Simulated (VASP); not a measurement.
# WS2 (R3m) in VASP: further runs

Runs on WS2. Level: PBE. Tasks: single point.

All numbers are computed with VASP 6.6.1; they aren't measurements. Logs are shortened: lines on timing, memory, paths and dates and some standing lists are left out, and cuts for length are marked.

## (1) The cell of the first run

It takes space group R3m (No. 160, trigonal). Conventional cell: a = 3.188 Å, b = 3.188 Å, c = 22.423 Å, α = 90.00°, β = 90.00°, γ = 120.00°. W (site symmetry 3m) has 6 S at 2.42 Å and 6 W at 3.19 Å within 3.2 Å. S (site symmetry 3m) has 3 W at 2.42 Å and 7 S at 3.14 to 3.19 Å within 3.2 Å. S (site symmetry 3m) has 3 W at 2.42 Å and 7 S at 3.14 to 3.19 Å within 3.2 Å.

## (2) Single point, PBE

Contents of INCAR:

```
  PREC = Accurate
  ENCUT = 520
  EDIFF = 1E-6
  ISMEAR = 0
  SIGMA = 0.01
  LREAL = Auto
  LASPH = T
  NELM = 100
  ALGO = Normal
  ISIF = 2
  LWAVE = F
  LCHARG = F
  GGA = PE
  NBANDS = 354
  LUSENCCL = F
```

Contents of KPOINTS:

```
Automatic mesh
0
Gamma
  1 1 1
```

Contents of POSCAR:

```
WS2
1.0
    6.3754948460      7.3617873312     -7.4744429926
    6.3754948460     -7.3617873312      7.4744429926
   -6.3754948460     -9.2022341639     -7.4744429926
W S
24 48
Direct
    0.1239838290      0.9584462412      0.8324300703
    0.9989838290      0.6667795746      0.6657634036
    0.3739838290      0.2084462412      0.8324300703
    0.2489838290      0.9167795746      0.6657634036
    0.6239838290      0.4584462412      0.8324300703
    0.1239838290      0.6251129079      0.4990967369
    0.4989838291      0.1667795745      0.6657634036
    0.9989838290      0.3334462412      0.3324300703
    0.8739838290      0.7084462412      0.8324300703
    0.3739838290      0.8751129079      0.4990967369
    0.7489838291      0.4167795745      0.6657634036
    0.2489838290      0.5834462412      0.3324300703
    0.6239838291      0.1251129079      0.4990967369
    0.1239838291      0.2917795745      0.1657634036
    0.9989838290      0.0001129079      0.9990967369
    0.4989838290      0.8334462412      0.3324300703
    0.8739838290      0.3751129079      0.4990967369
    0.3739838291      0.5417795746      0.1657634036
    0.7489838291      0.0834462412      0.3324300703
    0.2489838291      0.2501129079      0.9990967369
    0.6239838290      0.7917795746      0.1657634036
    0.4989838290      0.5001129079      0.9990967369
    0.8739838290      0.0417795746      0.1657634036
    0.7489838290      0.7501129079      0.9990967369
    0.5188885003      0.0256790555      0.2945675559
    0.3938885003      0.7340123889      0.1279008892
    0.7688885003      0.2756790555      0.2945675559
    0.6438885003      0.9840123888      0.1279008892
    0.0188885003      0.5256790555      0.2945675559
    0.5188885003      0.6923457222      0.9612342225
    0.8938885003      0.2340123888      0.1279008892
    0.3938885003      0.4006790555      0.7945675559
    0.2688885003      0.7756790555      0.2945675559
    0.7688885003      0.9423457222      0.9612342225
    0.1438885003      0.4840123888      0.1279008892
    0.6438885003      0.6506790555      0.7945675559
    0.0188885003      0.1923457222      0.9612342225
    0.5188885003      0.3590123888      0.6279008892
    0.3938885003      0.0673457222      0.4612342225
    0.8938885003      0.9006790555      0.7945675559
    0.2688885003      0.4423457222      0.9612342225
    0.7688885003      0.6090123888      0.6279008892
    0.1438885003      0.1506790555      0.7945675559
    0.6438885003      0.3173457222      0.4612342225
    0.0188885003      0.8590123888      0.6279008892
    0.8938885003      0.5673457222      0.4612342225
    0.2688885003      0.1090123889      0.6279008892
    0.1438885003      0.8173457222      0.4612342225
    0.7290776706      0.0023247033      0.4814023739
    0.6040776706      0.7106580366      0.3147357072
    0.9790776706      0.2523247033      0.4814023739
    0.8540776706      0.9606580366      0.3147357072
    0.2290776706      0.5023247033      0.4814023739
    0.7290776706      0.6689913699      0.1480690405
    0.1040776706      0.2106580366      0.3147357072
    0.6040776706      0.3773247033      0.9814023739
    0.4790776706      0.7523247033      0.4814023739
    0.9790776706      0.9189913699      0.1480690405
    0.3540776706      0.4606580366      0.3147357072
    0.8540776706      0.6273247033      0.9814023739
    0.2290776706      0.1689913699      0.1480690405
    0.7290776706      0.3356580366      0.8147357072
    0.6040776706      0.0439913699      0.6480690405
    0.1040776706      0.8773247033      0.9814023739
    0.4790776706      0.4189913699      0.1480690405
    0.9790776706      0.5856580366      0.8147357072
    0.3540776706      0.1273247033      0.9814023739
    0.8540776706      0.2939913699      0.6480690405
    0.2290776706      0.8356580366      0.8147357072
    0.1040776706      0.5439913699      0.6480690405
    0.4790776706      0.0856580366      0.8147357072
    0.3540776706      0.7939913699      0.6480690405
```

Potentials or basis: VASP PAW PBE potentials, release 64 (W_sv, S).

On the command line:

```
> cat potpaw_PBE.64/W_sv/POTCAR potpaw_PBE.64/S/POTCAR > POTCAR
> mpirun -np 1 vasp_gam > vasp.out
```

OUTCAR:

```text
PREC = Accurate
   ENCUT = 520
   EDIFF = 1E-6
   ISMEAR = 0
   LREAL = Auto
   LASPH = T
   NELM = 100
   ISIF = 2
   GGA = PE

 ion  position               nearest neighbor table
   1  0.124  0.958  0.832-  64 2.42  67 2.42  69 2.42  43 2.42  40 2.42  45 2.42  15 3.19   2 3.19
                            20 3.19   3 3.19   9 3.19   4 3.19
   2  0.999  0.667  0.666-  66 2.42  69 2.42  70 2.42  45 2.42  42 2.42  46 2.42   1 3.19   4 3.19
                            11 3.19   9 3.19   6 3.19  17 3.19
   3  0.374  0.208  0.832-  67 2.42  56 2.42  71 2.42  32 2.42  43 2.42  47 2.42  20 3.19   4 3.19
                             5 3.19   1 3.19  22 3.19   7 3.19
   4  0.249  0.917  0.666-  69 2.42  71 2.42  72 2.42  45 2.42  47 2.42  48 2.42   3 3.19   2 3.19
                             7 3.19   1 3.19   6 3.19  10 3.19
   5  0.624  0.458  0.832-  56 2.42  60 2.42  62 2.42  36 2.42  32 2.42  38 2.42  22 3.19   9 3.19
                             3 3.19  24 3.19   7 3.19  11 3.19
   6  0.124  0.625  0.499-  70 2.42  72 2.42  53 2.42  29 2.42  46 2.42  48 2.42  12 3.19  10 3.19
                            17 3.19   8 3.19   2 3.19   4 3.19
   7  0.499  0.167  0.666-  63 2.42  71 2.42  62 2.42  39 2.42  38 2.42  47 2.42  10 3.19   4 3.19
                            11 3.19  13 3.19   5 3.19   3 3.19
   8  0.999  0.333  0.332-  51 2.42  53 2.42  55 2.42  29 2.42  27 2.42  31 2.42  19 3.19  17 3.19
                            23 3.19  12 3.19   6 3.19  14 3.19
   9  0.874  0.708  0.832-  60 2.42  64 2.42  66 2.42  40 2.42  36 2.42  42 2.42  24 3.19   5 3.19
[... 77 lines left out ...]
  71  0.479  0.086  0.815-   7 2.42   4 2.42   3 2.42
  72  0.354  0.794  0.648-  10 2.42   6 2.42   4 2.42

  LATTYP: Found a base centered monoclinic cell.
 ALAT       =    20.9822030073
 B/A-ratio  =     0.6077050006
 C/A-ratio  =     0.7178347336
 COS(beta)  =    -0.6213713650

  Lattice vectors:

 A1 = (   6.3754948460,  -7.3617873312,   7.4744429926)
 A2 = (  -6.3754948460,  -7.3617873312,   7.4744429926)
 A3 = (   0.0000000000,  -1.8404468327, -14.9488859852)

Analysis of symmetry for initial positions (statically):
=====================================================================
 Subroutine PRICEL returns following result:

  LATTYP: Found a trigonal (rhomboedric) cell.
 ALAT       =     7.6976972308
 COS(alpha) =     0.9142535476

  Lattice vectors:

 A1 = (   1.5938737141,  -0.9202234103,  -7.4744429971)
 A2 = (  -1.5938737096,  -0.9202234125,  -7.4744429948)
 A3 = (   0.0000000026,   1.8404468380,  -7.4744429956)

  24 primitive cells build up your supercell.

 Routine SETGRP: Setting up the symmetry group for a
 base centered monoclinic supercell.

 Subroutine GETGRP returns: Found  2 space group operations
 (whereof  2 operations were pure point group operations)
 out of a pool of  4 trial point group operations.

The static configuration has the point symmetry C_1h.

Analysis of symmetry for dynamics (positions and initial velocities):
=====================================================================
 Subroutine PRICEL returns following result:

  LATTYP: Found a trigonal (rhomboedric) cell.
 ALAT       =     7.6976972308
 COS(alpha) =     0.9142535476

  Lattice vectors:

 A1 = (   1.5938737141,  -0.9202234103,  -7.4744429971)
 A2 = (  -1.5938737096,  -0.9202234125,  -7.4744429948)
 A3 = (   0.0000000026,   1.8404468380,  -7.4744429956)

  24 primitive cells build up your supercell.

 Routine SETGRP: Setting up the symmetry group for a
 base centered monoclinic supercell.

 Subroutine GETGRP returns: Found  2 space group operations
 (whereof  2 operations were pure point group operations)
 out of a pool of  4 trial point group operations.

The dynamic configuration has the point symmetry C_1h.

 Subroutine INISYM returns: Found  2 space group operations
 (whereof  2 operations are pure point group operations),
[... 38 lines left out ...]
     0.078425285  0.000000000 -0.066894617     1.000000000  0.000000000 -0.000000000
     0.078425285 -0.060371813  0.007432735    -0.000000000  1.000000000  0.000000000
     0.000000000 -0.060371813 -0.059461882    -0.000000000  0.000000000  1.000000000

  Length of vectors
     0.103079654  0.099249819  0.084737661

  Shift w.r.t. Gamma in fractional coordinates (k-lattice)
     0.000000000  0.000000000  0.000000000

 Subroutine IBZKPT returns following result:
 ===========================================

 Found      1 irreducible k-points:

 Following reciprocal coordinates:
            Coordinates               Weight
  0.000000  0.000000  0.000000      1.000000
   k-points           NKPTS =      1   k-points in BZ     NKDIM =      1   number of bands    NBANDS=    354
   number of dos      NEDOS =    301   number of ions     NIONS =     72
   total plane-waves  NPLWV = 921600
   dimension x,y,z NGX =    96 NGY =   96 NGZ =  100
   dimension x,y,z NGXF=   192 NGYF=  192 NGZF=  200
   ions per type =              24  48
   NGX,Y,Z   is equivalent  to a cutoff of  13.00, 13.00, 12.35 a.u.
   NGXF,Y,Z  is equivalent  to a cutoff of  26.00, 26.00, 24.70 a.u.
 SYSTEM =  unknown system
   PREC   = accura    normal or accurate (medium, high low for compatibility)
   ISTART =      0    job   : 0-new  1-cont  2-samecut
   ICHARG =      2    charge: 1-file 2-atom 10-const
   ISPIN  =      1    spin polarized calculation?
   LNONCOLLINEAR =      F non collinear calculations
   LSORBIT =      F    spin-orbit coupling
   LASPH  =      T    aspherical Exc in radial PAW
   ENCUT  =  520.0 eV  38.22 Ry    6.18 a.u.  22.83 22.83 25.03*2*pi/ulx,y,z
   NELM   =    100;   NELMIN=  2; NELMDL= -5     # of ELM steps
   EDIFF  = 0.1E-05   stopping-criterion for ELM
   LREAL  =      T    real-space projection
   EDIFFG = 0.1E-04   stopping-criterion for IOM
   NSW    =      0    number of steps for IOM
   IBRION =     -1    ionic relax: 0-MD 1-quasi-New 2-CG
   NFREE  =      0    steps in history (QN), initial steepest desc. (CG)
   ISIF   =      2    stress and relaxation
   ISYM   =      2    0-nonsym 1-usesym 2-fastsym
   POTIM  = 0.5000    time-step for ionic-motion
   TEBEG  =    0.0;   TEEND  =   0.0 temperature during run
   PSTRESS=    0.0 pullay stress
   NELECT =     624.0000    total number of electrons
   NUPDOWN=      -1.0000    fix difference up-down
   EMIN   =  10.00;   EMAX   =-10.00  energy-range for DOS
   EFERMI =   0.00;   METHOD = LEGACY
   ISMEAR =     0;   SIGMA  =   0.01  broadening in eV -4-tet -1-fermi 0-gaus
   EFERMI_NEDOS =   21; number of points for ismear=-14 and -15
   IALGO  =     38    algorithm
   IMIX   =      4    mixing-type and parameters
     AMIX     =   0.40;   BMIX     =  1.00
     AMIX_MAG =   1.60;   BMIX_MAG =  1.00
  volume/ion in A,a.u.               =      21.93       147.96
  Fermi-wavevector in a.u.,A,eV,Ry     =   1.201453  2.270417 19.639871  1.443490
  Thomas-Fermi vector in A             =   2.337262
   LORBIT       =      0    0 simple, 1 ext, 2 COOP (PROOUT), +10 PAW based schemes
   GGA     = PE    functional components
   LHFCALC =     F    Hartree Fock is set to
   AEXX    =    0.0000 exact exchange contribution
   IVDW    =     0    specifies the selected vdW correction
   LEPSILON=     F    determine dielectric tensor
   LRPA    =     F    only Hartree local field effects (RPA)
 non-spin polarized calculation
 Gauss-broadening in eV      SIGMA  =   0.01
  energy-cutoff  :      520.00
  volume of cell :     1578.66
 maximum number of plane-waves:     21233
 NGX is ok and might be reduce to    90

 number of electron     623.9999988 magnetization

 Free energy of the ion-electron system (eV)
  ---------------------------------------------------
  ext. energy  EPLUGINS =         0.00000000
  ---------------------------------------------------
  free energy    TOTEN  =      -568.83149991 eV

  energy without entropy =     -568.83149991  energy(sigma->0) =     -568.83149991

 E-fermi :   4.4692     XC(G=0):  -9.4571

 val. band max:        4.2761760828   @ k =   0.0000   0.0000   0.0000
 cond. band min:       6.5362977746   @ k =   0.0000   0.0000   0.0000
 fundamental gap:      2.2601216918
 Fermi energy:         4.4692051776

 k-point     1 :       0.0000    0.0000    0.0000
  band No.  band energies     occupation
      1     -69.5816      2.00000
      2     -69.5776      2.00000
      3     -69.5776      2.00000
      4     -69.5752      2.00000
      5     -69.5752      2.00000
      6     -69.5723      2.00000
[... 316 lines left out ...]
    323       6.9202      0.00000
    324       6.9202      0.00000
 [bands above 324 left out]

------------------------ aborting loop because EDIFF is reached ----------------------------------------

  FORCE on cell =-STRESS in cart. coord.  units (eV):
  Direction    XX          YY          ZZ          XY          YZ          ZX
  --------------------------------------------------------------------------------------
  -------------------------------------------------------------------------------------
  Total       -1.9708458     -0.0243060     -1.9766961      0.0000000      0.0532816     -0.0000000
  in kB       -2.0002059     -0.0246681     -2.0061434      0.0000000      0.0540754     -0.0000000
  external PRESSURE =      -1.3436725 kB  Pullay stress =       0.0000000 kB

 VOLUME and BASIS-vectors are now :
 -----------------------------------------------------------------------------
  energy-cutoff  :      520.00
  volume of cell :     1578.66
      direct lattice vectors                 reciprocal lattice vectors
     6.375494846  7.361787331 -7.474442993     0.078425285  0.000000000 -0.066894617
     6.375494846 -7.361787331  7.474442993     0.078425285 -0.060371813  0.007432735
    -6.375494846 -9.202234164 -7.474442993     0.000000000 -0.060371813 -0.059461882

 POSITION                                       TOTAL-FORCE (eV/Angst)
 -----------------------------------------------------------------------------------
      1.59387    -13.80335      0.01519         0.000000     -0.039110      0.008898
      6.37549     -3.68089     -7.45925         0.000000     -0.039110      0.008898
     -1.59387     -6.44156     -7.45925         0.000000     -0.039110      0.008898
      3.18775    -11.04268      0.01519         0.000000     -0.039110      0.008898
      1.59387     -6.44156     -7.45925         0.000000     -0.039110      0.008898
      1.59387     -8.28201      0.01519         0.000000     -0.039110      0.008898
[... 64 lines left out ...]
     -1.59387     -4.60112     -9.03029        -0.000000      0.019106      0.011110
      3.18775     -9.20223     -1.55585        -0.000000      0.019106      0.011110
 -----------------------------------------------------------------------------------
    total drift:                                0.000030      0.001426     -0.007601

  FREE ENERGIE OF THE ION-ELECTRON SYSTEM (eV)
  ---------------------------------------------------
  free  energy   TOTEN  =      -568.8314999101 eV

  energy  without entropy=     -568.8314999101  energy(sigma->0) =     -568.83149991
```

Run time: 2.9 min. Hardware: 1 × NVIDIA H100 80GB with 1 thread of AMD EPYC 7R13 (Zen 3), shared host; peak memory 2.1 GiB.

Results:

```
Free energy            : -568.8315 eV
Pressure               : -0.1 GPa
Largest force          : 0.040 eV/Å
Band gap on the k mesh : 2.26 eV
```

Forces on the atoms (eV/Å):
```
W    0.000 -0.039  0.009
W    0.000 -0.039  0.009
W    0.000 -0.039  0.009
W    0.000 -0.039  0.009
W    0.000 -0.039  0.009
W    0.000 -0.039  0.009
W    0.000 -0.039  0.009
W    0.000 -0.039  0.009
W    0.000 -0.039  0.009
W    0.000 -0.039  0.009
W    0.000 -0.039  0.009
W    0.000 -0.039  0.009
W    0.000 -0.039  0.009
W    0.000 -0.039  0.009
W    0.000 -0.039  0.009
W    0.000 -0.039  0.009
W    0.000 -0.039  0.009
W    0.000 -0.039  0.009
W    0.000 -0.039  0.009
W    0.000 -0.039  0.009
W    0.000 -0.039  0.009
W    0.000 -0.039  0.009
W    0.000 -0.039  0.009
W    0.000 -0.039  0.009
S    0.000  0.020 -0.020
S    0.000  0.020 -0.020
S    0.000  0.020 -0.020
S    0.000  0.020 -0.020
S    0.000  0.020 -0.020
S    0.000  0.020 -0.020
S    0.000  0.020 -0.020
S    0.000  0.020 -0.020
S    0.000  0.020 -0.020
S    0.000  0.020 -0.020
S    0.000  0.020 -0.020
S    0.000  0.020 -0.020
S    0.000  0.020 -0.020
S    0.000  0.020 -0.020
S    0.000  0.020 -0.020
S    0.000  0.020 -0.020
S    0.000  0.020 -0.020
S    0.000  0.020 -0.020
S    0.000  0.020 -0.020
S    0.000  0.020 -0.020
S    0.000  0.020 -0.020
S    0.000  0.020 -0.020
S    0.000  0.020 -0.020
S    0.000  0.020 -0.020
S    0.000  0.019  0.011
S    0.000  0.019  0.011
S    0.000  0.019  0.011
S    0.000  0.019  0.011
S    0.000  0.019  0.011
S    0.000  0.019  0.011
S    0.000  0.019  0.011
S    0.000  0.019  0.011
S    0.000  0.019  0.011
S    0.000  0.019  0.011
S    0.000  0.019  0.011
S    0.000  0.019  0.011
S    0.000  0.019  0.011
S    0.000  0.019  0.011
S    0.000  0.019  0.011
S    0.000  0.019  0.011
S    0.000  0.019  0.011
S    0.000  0.019  0.011
S    0.000  0.019  0.011
S    0.000  0.019  0.011
S    0.000  0.019  0.011
S    0.000  0.019  0.011
S    0.000  0.019  0.011
S    0.000  0.019  0.011
```

Caveat: the k points lie up to 0.62 Å⁻¹ apart; spin-orbit coupling is left out, which moves the levels of the heavy elements. A k mesh can miss the band edges.

[end of part 1 of 2]
